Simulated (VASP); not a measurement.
Set up this calculation in VASP 6.6.1, as the native input.

```yaml
Task: single point
Functional: r2SCAN
Potentials_or_basis: VASP PAW PBE potentials, release 64 (Fe, Si)
Cutoff: 520 eV
k_mesh: 8 × 8 × 8
Occupations: gaussian, width 0.02 eV
Spin: no spin polarisation
Dipole_correction: no
Further_INCAR_settings: ALGO = Normal; EDIFF = 1e-06; NBANDS = 34
```

The system is FeSi.

```
Fe Si
1.0
     4.44668    0.00000    0.00000
     0.00000    4.44668    0.00000
     0.00000    0.00000    4.44668
Fe Si
4 4
Cartesian
  0.6020 0.6020 0.6020
  1.6214 3.8447 2.8253
  2.8253 1.6214 3.8447
  3.8447 2.8253 1.6214
  3.7375 3.7375 3.7375
  2.9326 0.7092 1.5141
  1.5141 2.9326 0.7092
  0.7092 1.5141 2.9326
```

The input as run:

POSCAR

```
FeSi
1.0
    4.4466830789      0.0000000000      0.0000000000
    0.0000000000      4.4466830789      0.0000000000
    0.0000000000      0.0000000000      4.4466830789
Fe Si
4 4
Direct
    0.1353743542      0.1353743542      0.1353743542
    0.3646256458      0.8646256458      0.6353743542
    0.6353743542      0.3646256458      0.8646256458
    0.8646256458      0.6353743542      0.3646256458
    0.8405074469      0.8405074469      0.8405074469
    0.6594925531      0.1594925531      0.3405074469
    0.3405074469      0.6594925531      0.1594925531
    0.1594925531      0.3405074469      0.6594925531
```

INCAR.step1

```
SYSTEM = FeSi
PREC = Accurate
ENCUT = 520
ISMEAR = 0
SIGMA = 0.02
LREAL = .False.
LASPH = .True.
NELM = 80
NBANDS = 34
GGA = PE
ALGO = Normal
EDIFF = 1E-4
LWAVE = .True.
LCHARG = .False.
```

INCAR.step2

```
SYSTEM = FeSi
PREC = Accurate
ENCUT = 520
EDIFF = 1E-6
ISMEAR = 0
SIGMA = 0.02
LREAL = .False.
LASPH = .True.
NELM = 80
ALGO = Normal
ISIF = 2
LWAVE = .False.
LCHARG = .False.
METAGGA = R2SCAN
LMIXTAU = .True.
NBANDS = 34
ISTART = 1
```

KPOINTS

```
regular mesh
0
Gamma
  8 8 8
  0 0 0
```

Potentials or basis: VASP PAW PBE potentials, release 64 (Fe, Si).

The run is started by

```console
$ cat potpaw_PBE.64/Fe/POTCAR potpaw_PBE.64/Si/POTCAR > POTCAR
$ cp INCAR.step1 INCAR
$ mpirun -np 1 vasp_std > vasp.out
$ cp INCAR.step2 INCAR
$ mpirun -np 1 vasp_std > vasp.out
```

Results of the run:

```json
{"Pressure": "-6.4 GPa", "Largest force": "0.033 eV/Å", "Band gap on the k mesh": "0.33 eV (least direct gap 0.34 eV)"}
```

Caveat: the cell stands under tension; the PAW data sets were made with another functional, which shifts forces and pressure a little.

Run time: 6.4 min on 1 thread of Intel(R) Xeon(R) Platinum 8259CL CPU @ 2.50GHz (Skylake/Cascade Lake), on a shared host, peak memory 0.28 GiB.
